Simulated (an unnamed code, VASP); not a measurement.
## Sn3As: VASP beside the unnamed code

File INCAR:

```
SYSTEM = Sn3As
PREC     = Accurate       ! precision mode
ENCUT    = 600            ! plane-wave cutoff, eV
EDIFF    = 1E-6           ! SCF threshold, eV
ISMEAR   = 0              ! smearing method
SIGMA    = 0.1            ! smearing width, eV
LREAL    = .False.        ! projectors in reciprocal space
LASPH    = .True.         ! aspherical terms in the spheres
NELM     = 100            ! most SCF steps
ALGO     = Normal         ! electronic algorithm
ISIF     = 3              ! what is computed and relaxed
LWAVE    = .False.        ! write WAVECAR
LCHARG   = .False.        ! write CHGCAR
GGA      = PE             ! functional
IBRION   = 2              ! ionic algorithm
NSW      = 90             ! ionic steps
EDIFFG   = -0.04          ! ionic threshold
```

KPOINTS

```
regular mesh
0
Gamma
  4 4 4
  0 0 0
```

The input POSCAR:

```
Sn3As
1.0
    4.5456305900      0.0000000000      0.0000000000
    0.0000000000      4.5456305900      0.0000000000
    0.0000000000      0.0000000000      4.5456305900
Sn As
3 1
Direct
    0.5000000000      0.0000000000      0.5000000000
    0.0000000000      0.5000000000      0.5000000000
    0.5000000000      0.5000000000      0.0000000000
    0.0000000000      0.0000000000      0.0000000000
```

Input for the unnamed code:

```yaml
crystal:
  lattice:
    - [4.54563059, 0.0, 0.0]
    - [0.0, 4.54563059, 0.0]
    - [0.0, 0.0, 4.54563059]
  atoms:
    - { symbol: Sn, position: [0.5, 0.0, 0.5] }
    - { symbol: Sn, position: [0.0, 0.5, 0.5] }
    - { symbol: Sn, position: [0.5, 0.5, 0.0] }
    - { symbol: As, position: [0.0, 0.0, 0.0] }
basis:
  ecutwfc: 420
kpoints:
  mp_grid: { grid: [4, 4, 4] }
hamiltonian:
  xc: pbe
scf:
  occupations: { method: gaussian, width: 0.1 }
  lower_state_search: "off"
output:
  forces: true
  stress: true
  eigenvalues: true
relax:
  adjacent_minimum: "off"
  f_tol: 0.04
  max_steps: 70
  cell: { stress_tol: 0.4 }
```

Change from the starting cell: species swapped into the Pt3Pb type (Pm-3m, No. 221).

Alike in both runs: task relaxation of cell and atoms; functional PBE; k mesh 4 × 4 × 4; occupations gaussian, width 0.1 eV; no spin polarisation.

```csv
,VASP,unnamed code
version,VASP 6.6.1,unnamed code
potentials or method,"VASP PAW PBE potentials, release 64 (Sn_d, As)","scalar-relativistic, plane waves, PAW"
plane-wave cutoff (eV),600,420
valence electrons in the cell,47,57
```

|  | VASP | unnamed code | unnamed code less VASP |
| --- | --- | --- | --- |
| gap on the k mesh at the Fermi level, each at its own relaxed structure (eV) | none | none | - |
| relaxed volume (Å³/atom) | 25.58 | 25.57 | -0.016 |
| relaxed length of the cell vector where the two differ most in proportion (Å) | 4.677 | 4.676 | -0.0010 |

A gap of «none» marks a metal or a gap that the smearing closes. VASP's potentials hold 47 valence electrons a cell and the unnamed code's 57, so a difference there can come from the potentials and not from the codes.

Run times:

|  | VASP | unnamed code |
| --- | --- | --- |
| wall time | not given | 16 s |
| run on | 1 core | 1 thread |
| processor | Intel Xeon 8259CL | Intel Xeon Platinum 8259CL (Skylake/Cascade Lake) |
| launch command | `mpirun -np 1 vasp_std > vasp.out` | `dft run input.yaml --threads 1 --pin off --max-ram 2560MiB --backend cpu --events-out ev --progress --plain --runs-dir out` |

Each time is that of a single run on a shared host, so it is rough. The unnamed code's time covers its whole relaxation, of 5 steps. The unnamed code was a development build.
